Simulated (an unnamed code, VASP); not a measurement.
One calculation of FeCo3, two programs

```xyz
4
Lattice="3.5722 -0.0275 -0.0181 -0.0275 3.5689 -0.0233 -0.0181 -0.0233 3.5075" Properties=species:S:1:pos:R:3 pbc="T T T"
Fe    0.0931    0.1168   -0.1688
Co    1.6233    1.7316   -0.1997
Co    1.8128   -0.1956    1.8107
Co    0.0169    1.5863    1.7398
```

Change from the starting cell: kmesh displaced: [6, 6, 6] Gamma-centred.

Alike in both runs: task single point; functional PBEsol; k mesh 6 × 6 × 6; occupations gaussian, width 0.1 eV; collinear spin.

|  | VASP | unnamed code |
| --- | --- | --- |
| version | VASP 6.6.1 | unnamed code |
| potentials or method | VASP PAW PBE potentials, release 64 (Fe, Co) | scalar-relativistic, plane waves, PAW |
| plane-wave cutoff (eV) | 520 | 420 |
| valence electrons in the cell | 35 | 67 |

```tsv
	VASP	unnamed code	unnamed code less VASP
gap on the k mesh at the Fermi level (eV)	none	none	-
pressure (GPa)	-1.0	-0.6	+0.41
traceless stress, the component that is largest in VASP (GPa)	3.87	3.94	+0.070
rms of the force components (eV/Å)	1.413	1.440	+0.0271
net moment per atom (μB)	1.74	1.74	-0.001
size of the moment on the site where the two differ most (μB)	1.53	1.58	+0.054
```

VASP's potentials were made for PBE, not for PBEsol. Site moments also hang on the region over which each program counts them. Atom by atom the forces differ by 0.028 eV/Å (rms over components). A gap of «none» marks a metal or a gap that the smearing closes. With one functional, cell and mesh, what is left measures potentials, basis and numerics. VASP's potentials hold 35 valence electrons a cell and the unnamed code's 67, so a difference there can come from the potentials and not from the codes.

How long it took:

|  | VASP | unnamed code |
| --- | --- | --- |
| wall time | not given | 44 s |
| run on | 1 core | 1 thread |
| processor | Intel Xeon Platinum 8559C (Emerald Rapids) | Intel Xeon 6975P-C (Granite Rapids) |
| launch command | `mpirun -np 1 vasp_std > vasp.out` | `dft run input.yaml --threads 1 --pin off --max-ram 2560MiB --backend cpu --events-out ev --progress --plain --runs-dir out` |

Each time is that of a single run on a shared host, so it is rough. A time includes anything else that the run computed. The unnamed code was a development build.
